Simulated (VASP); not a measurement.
# Cd (P6_3/mmc) in VASP: single point with LDA

Aim: the single point of Cd with LDA.

Everything below comes from runs of VASP 6.6.1. Logs are shortened: lines on timing, memory, paths and dates and some standing lists are left out, and cuts for length are marked.

## (1) The cell of the first run

It takes space group P6_3/mmc (No. 194, hexagonal). Conventional cell: a = 2.972 Å, b = 2.972 Å, c = 5.460 Å, α = 90.00°, β = 90.00°, γ = 120.00°. Cd (site symmetry -6m2) has 12 Cd at 2.97 to 3.22 Å within 3.9 Å.

## (2) Single point, LDA

INCAR

```
SYSTEM = Cd
PREC = Accurate
ENCUT = 500
EDIFF = 1E-6
ISMEAR = -1
SIGMA = 0.05
LREAL = .False.
LASPH = .True.
NELM = 120
ALGO = Normal
ISIF = 2
LWAVE = .False.
LCHARG = .False.
NBANDS = 19
GGA_COMPAT = .False.
```

KPOINTS

```
Automatic mesh
0
Gamma
  12 12 6
  0 0 0
```

POSCAR

```
Cd
1.0
    2.9720850000      0.0000000000      0.0000000000
   -1.4860430000      2.5739010000      0.0000000000
    0.0000000000      0.0000000000      5.4596800000
Cd
2
Direct
    0.3333330000      0.6666670000      0.2500000000
    0.6666670000      0.3333330000      0.7500000000
```

Potentials or basis: VASP PAW LDA potentials, release 64 (Cd).

On the command line:

```console
> cat potpaw_LDA.64/Cd/POTCAR > POTCAR
> mpirun -np 1 vasp_std > vasp.out
```

OUTCAR:

```text
SYSTEM = Cd
   PREC = Accurate
   ENCUT = 500
   EDIFF = 1E-6
   ISMEAR = -1
   LREAL = .False.
   LASPH = .True.
   NELM = 120
   ISIF = 2

 ion  position               nearest neighbor table
   1  0.333  0.667  0.250-   2 3.22   2 3.22   2 3.22   2 3.22   2 3.22   2 3.22
   2  0.667  0.333  0.750-   1 3.22   1 3.22   1 3.22   1 3.22   1 3.22   1 3.22

  LATTYP: Found a hexagonal cell.
 ALAT       =     2.9720850000
 C/A-ratio  =     1.8369864926

  Lattice vectors:

 A1 = (   2.9720850000,   0.0000000000,   0.0000000000)
 A2 = (  -1.4860430000,   2.5739010000,   0.0000000000)
 A3 = (   0.0000000000,   0.0000000000,   5.4596800000)

Analysis of symmetry for initial positions (statically):
=====================================================================
 Subroutine PRICEL returns:
 Original cell was already a primitive cell.

 Routine SETGRP: Setting up the symmetry group for a
 hexagonal supercell.

 Subroutine GETGRP returns: Found 24 space group operations
 (whereof 12 operations were pure point group operations)
 out of a pool of 24 trial point group operations.

The static configuration has the point symmetry D_3d.
 The point group associated with its full space group is D_6h.

Analysis of symmetry for dynamics (positions and initial velocities):
=====================================================================
 Subroutine PRICEL returns:
 Original cell was already a primitive cell.

 Routine SETGRP: Setting up the symmetry group for a
 hexagonal supercell.

 Subroutine GETGRP returns: Found 24 space group operations
 (whereof 12 operations were pure point group operations)
 out of a pool of 24 trial point group operations.

The dynamic configuration has the point symmetry D_3d.
 The point group associated with its full space group is D_6h.

 Subroutine INISYM returns: Found 24 space group operations
 (whereof 12 operations are pure point group operations),
 and found     1 'primitive' translations

----------------------------------------------------------------------------------------

                                     Primitive cell

  volume of cell :      41.7657

  direct lattice vectors                    reciprocal lattice vectors
     2.972085000  0.000000000  0.000000000     0.336464132  0.194257731  0.000000000
    -1.486043000  2.573901000  0.000000000     0.000000000  0.388515331  0.000000000
     0.000000000  0.000000000  5.459680000     0.000000000  0.000000000  0.183160918

  length of vectors
     2.972085000  2.972085153  5.459680000     0.388515351  0.388515331  0.183160918

  position of ions in fractional coordinates (direct lattice)
     0.333333000  0.666667000  0.250000000
     0.666667000  0.333333000  0.750000000

  ion indices of the primitive-cell ions
   primitive index   ion index
                 1           1
                 2           2

----------------------------------------------------------------------------------------

 KPOINTS: Automatic mesh

Automatic generation of k-mesh.
 Grid dimensions read from file:
 generate k-points for:   12   12    6

 Generating k-lattice:

  Cartesian coordinates                     Fractional coordinates (reciprocal lattice)
     0.028038678  0.016188144  0.000000000     0.083333333 -0.000000000  0.000000000
     0.000000000  0.032376278  0.000000000     0.000000000  0.083333333  0.000000000
     0.000000000  0.000000000  0.030526820     0.000000000  0.000000000  0.166666667

  Length of vectors
     0.032376279  0.032376278  0.030526820

  Shift w.r.t. Gamma in fractional coordinates (k-lattice)
     0.000000000  0.000000000  0.000000000

 Subroutine IBZKPT returns following result:
 ===========================================

 Found     76 irreducible k-points:

 Following reciprocal coordinates:
            Coordinates               Weight
  0.000000  0.000000  0.000000      1.000000
  0.083333  0.000000  0.000000      6.000000
  0.166667 -0.000000  0.000000      6.000000
  0.250000  0.000000  0.000000      6.000000
  0.333333  0.000000  0.000000      6.000000
  0.416667 -0.000000  0.000000      6.000000
[... 16 lines left out ...]
  0.250000  0.000000  0.166667     12.000000
  0.333333  0.000000  0.166667     12.000000
 [... further k-points ...]
   k-points           NKPTS =     76   k-points in BZ     NKDIM =     76   number of bands    NBANDS=     19
   number of dos      NEDOS =    301   number of ions     NIONS =      2
   total plane-waves  NPLWV =  23040
   dimension x,y,z NGX =    24 NGY =   24 NGZ =   40
   dimension x,y,z NGXF=    48 NGYF=   48 NGZF=   80
   ions per type =               2
   NGX,Y,Z   is equivalent  to a cutoff of  13.42, 13.42, 12.18 a.u.
   NGXF,Y,Z  is equivalent  to a cutoff of  26.85, 26.85, 24.36 a.u.
 SYSTEM =  Cd
   PREC   = accura    normal or accurate (medium, high low for compatibility)
   ISTART =      0    job   : 0-new  1-cont  2-samecut
   ICHARG =      2    charge: 1-file 2-atom 10-const
   ISPIN  =      1    spin polarized calculation?
   LNONCOLLINEAR =      F non collinear calculations
   LSORBIT =      F    spin-orbit coupling
   LASPH  =      T    aspherical Exc in radial PAW
   ENCUT  =  500.0 eV  36.75 Ry    6.06 a.u.   5.42  5.42  9.95*2*pi/ulx,y,z
   NELM   =    120;   NELMIN=  2; NELMDL= -5     # of ELM steps
   EDIFF  = 0.1E-05   stopping-criterion for ELM
   LREAL  =      F    real-space projection
   EDIFFG = 0.1E-04   stopping-criterion for IOM
   NSW    =      0    number of steps for IOM
   IBRION =     -1    ionic relax: 0-MD 1-quasi-New 2-CG
   NFREE  =      0    steps in history (QN), initial steepest desc. (CG)
   ISIF   =      2    stress and relaxation
   ISYM   =      2    0-nonsym 1-usesym 2-fastsym
   POTIM  = 0.5000    time-step for ionic-motion
   TEBEG  =    0.0;   TEEND  =   0.0 temperature during run
   PSTRESS=    0.0 pullay stress
   NELECT =      24.0000    total number of electrons
   NUPDOWN=      -1.0000    fix difference up-down
   EMIN   =  10.00;   EMAX   =-10.00  energy-range for DOS
   EFERMI =   0.00;   METHOD = LEGACY
   ISMEAR =    -1;   SIGMA  =   0.05  broadening in eV -4-tet -1-fermi 0-gaus
   EFERMI_NEDOS =   21; number of points for ismear=-14 and -15
   IALGO  =     38    algorithm
   IMIX   =      4    mixing-type and parameters
     AMIX     =   0.40;   BMIX     =  1.00
     AMIX_MAG =   1.60;   BMIX_MAG =  1.00
  volume/ion in A,a.u.               =      20.88       140.92
  Fermi-wavevector in a.u.,A,eV,Ry     =   1.361043  2.571998 25.203948  1.852438
  Thomas-Fermi vector in A             =   2.487653
   LORBIT       =      0    0 simple, 1 ext, 2 COOP (PROOUT), +10 PAW based schemes
   GGA     = CA    functional components
   LHFCALC =     F    Hartree Fock is set to
   AEXX    =    0.0000 exact exchange contribution
   IVDW    =     0    specifies the selected vdW correction
   LEPSILON=     F    determine dielectric tensor
   LRPA    =     F    only Hartree local field effects (RPA)
 non-spin polarized calculation
  energy-cutoff  :      500.00
  volume of cell :       41.77
 maximum number of plane-waves:      1099
 NGX is ok and might be reduce to    24

 number of electron      23.9999993 magnetization

 Free energy of the ion-electron system (eV)
  ---------------------------------------------------
  ext. energy  EPLUGINS =         0.00000000
  ---------------------------------------------------
  free energy    TOTEN  =        -3.01359205 eV

  energy without entropy =       -3.00777761  energy(sigma->0) =       -3.01068483

 E-fermi :   3.0456     XC(G=0): -11.5523

 val. band max:        3.0064781127   @ k =   0.5000   0.0000   0.5000
 cond. band min:       3.1167082535   @ k =   0.3333   0.2500   0.0000
 fundamental gap:      0.1102301408
 Fermi energy:         3.0456390994

 k-point     1 :       0.0000    0.0000    0.0000
  band No.  band energies     occupation
      1      -6.9817      2.00000
      2      -6.6543      2.00000
      3      -6.3005      2.00000
      4      -6.3005      2.00000
      5      -6.2369      2.00000
      6      -6.2369      2.00000
[... 11 lines left out ...]
     18      18.7775      0.00000
     19      18.8961      0.00000

 k-point     2 :       0.0833    0.0000    0.0000
  band No.  band energies     occupation
      1      -6.9093      2.00000
      2      -6.5820      2.00000
      3      -6.3276      2.00000
      4      -6.2641      2.00000
      5      -6.2344      2.00000
      6      -6.1737      2.00000
[... 11 lines left out ...]
     18      18.7688      0.00000
     19      19.2415      0.00000

 k-point     3 :       0.1667   -0.0000    0.0000
  band No.  band energies     occupation
      1      -6.7833      2.00000
      2      -6.4904      2.00000
      3      -6.4116      2.00000
      4      -6.2301      2.00000
      5      -6.0498      2.00000
      6      -6.0121      2.00000
[... 11 lines left out ...]
     18      16.9675      0.00000
     19      17.1983      0.00000

 k-point     4 :       0.2500    0.0000    0.0000
  band No.  band energies     occupation
      1      -6.8344      2.00000
      2      -6.5790      2.00000
      3      -6.2979      2.00000
      4      -6.2847      2.00000
      5      -6.0420      2.00000
      6      -5.9460      2.00000
[... 11 lines left out ...]
     18      16.2476      0.00000
     19      16.6942      0.00000

 k-point     5 :       0.3333    0.0000    0.0000
  band No.  band energies     occupation
      1      -6.9701      2.00000
      2      -6.7326      2.00000
      3      -6.5382      2.00000
      4      -6.1191      2.00000
      5      -6.0755      2.00000
      6      -6.0188      2.00000
[... 11 lines left out ...]
     18      15.9687      0.00000
     19      17.0958      0.00000
[... 334 lines left out ...]
      2      -6.6022      2.00000
      3      -6.3295      2.00000
      4      -6.2739      2.00000
      5      -6.2388      2.00000
      6      -6.1838      2.00000
[... 11 lines left out ...]
     18      18.4144      0.00000
     19      19.1374      0.00000

 k-point    22 :       0.1667   -0.0000    0.1667
  band No.  band energies     occupation
      1      -6.7630      2.00000
      2      -6.5032      2.00000
      3      -6.4051      2.00000
      4      -6.2787      2.00000
      5      -6.0611      2.00000
      6      -6.0090      2.00000
[... 11 lines left out ...]
     18      16.7255      0.00000
     19      18.6800      0.00000

 k-point    23 :       0.2500    0.0000    0.1667
  band No.  band energies     occupation
      1      -6.8163      2.00000
      2      -6.5948      2.00000
      3      -6.4044      2.00000
      4      -6.1981      2.00000
      5      -6.1102      2.00000
      6      -5.9326      2.00000
[... 11 lines left out ...]
     18      16.2714      0.00000
     19      16.6128      0.00000

 k-point    24 :       0.3333    0.0000    0.1667
  band No.  band energies     occupation
      1      -6.9510      2.00000
      2      -6.7591      2.00000
      3      -6.5627      2.00000
      4      -6.2303      2.00000
      5      -6.0176      2.00000
      6      -5.9873      2.00000
[... 11 lines left out ...]
     18      15.9983      0.00000
     19      16.3544      0.00000

 [... further k-points ...]
[... 5 lines left out ...]
  --------------------------------------------------------------------------------------
  -------------------------------------------------------------------------------------
  Total       -1.0257737     -1.0257736      0.2040825      0.0000002      0.0000000      0.0000000
  in kB      -39.3497433    -39.3497399      7.8288146      0.0000076      0.0000000      0.0000000
  external PRESSURE =     -23.6235562 kB  Pullay stress =       0.0000000 kB

 VOLUME and BASIS-vectors are now :
 -----------------------------------------------------------------------------
  energy-cutoff  :      500.00
  volume of cell :       41.77
      direct lattice vectors                 reciprocal lattice vectors
     2.972085000  0.000000000  0.000000000     0.336464132  0.194257731  0.000000000
    -1.486043000  2.573901000  0.000000000     0.000000000  0.388515331  0.000000000
     0.000000000  0.000000000  5.459680000     0.000000000  0.000000000  0.183160918

 POSITION                                       TOTAL-FORCE (eV/Angst)
 -----------------------------------------------------------------------------------
     -0.00000      1.71593      1.36492        -0.000000      0.000000      0.000000
      1.48604      0.85797      4.09476         0.000000     -0.000000      0.000000
 -----------------------------------------------------------------------------------
    total drift:                               -0.000176      0.000087      0.000002

  FREE ENERGIE OF THE ION-ELECTRON SYSTEM (eV)
  ---------------------------------------------------
  free  energy   TOTEN  =        -3.0135920454 eV

  energy  without entropy=       -3.0077776055  energy(sigma->0) =       -3.01068483
```

Wall time 24 s (1 thread of Intel Xeon (Emerald Rapids), shared host); peak memory 0.17 GiB.

What came out:

| Item | Value |
| --- | --- |
| Free energy | -3.0136 eV |
| Pressure | -2.4 GPa |
| Band gap on the k mesh | zero (bands 12 and 13 overlap by 3.86 eV) |

Stress tensor (GPa, compression positive):
```
-3.93  0.00  0.00
 0.00 -3.93  0.00
 0.00  0.00  0.78
```

Levels at points of the mesh, in eV from the Fermi level:
| k point | band 9 | band 10 | band 11 | band 12 | band 13 | band 14 | band 15 | band 16 |
| --- | --- | --- | --- | --- | --- | --- | --- | --- |
| (0.00, 0.00, 0.00) | -8.83 | -8.51 | -8.51 | -3.16 | -2.83 | 11.35 | 14.38 | 14.60 |
| (0.50, 0.00, 0.00) | -8.27 | -8.24 | -2.59 | -2.08 | 2.05 | 2.98 | 3.31 | 5.39 |
| (0.00, 0.00, 0.50) | -8.64 | -8.64 | -7.61 | -7.61 | 4.16 | 4.16 | 14.70 | 14.70 |
| (0.50, 0.00, 0.50) | -8.26 | -8.26 | -1.75 | -1.75 | -0.04 | -0.04 | 8.41 | 8.41 |

The gap in the log of VASP goes by the Fermi energy; the results here count the filled bands.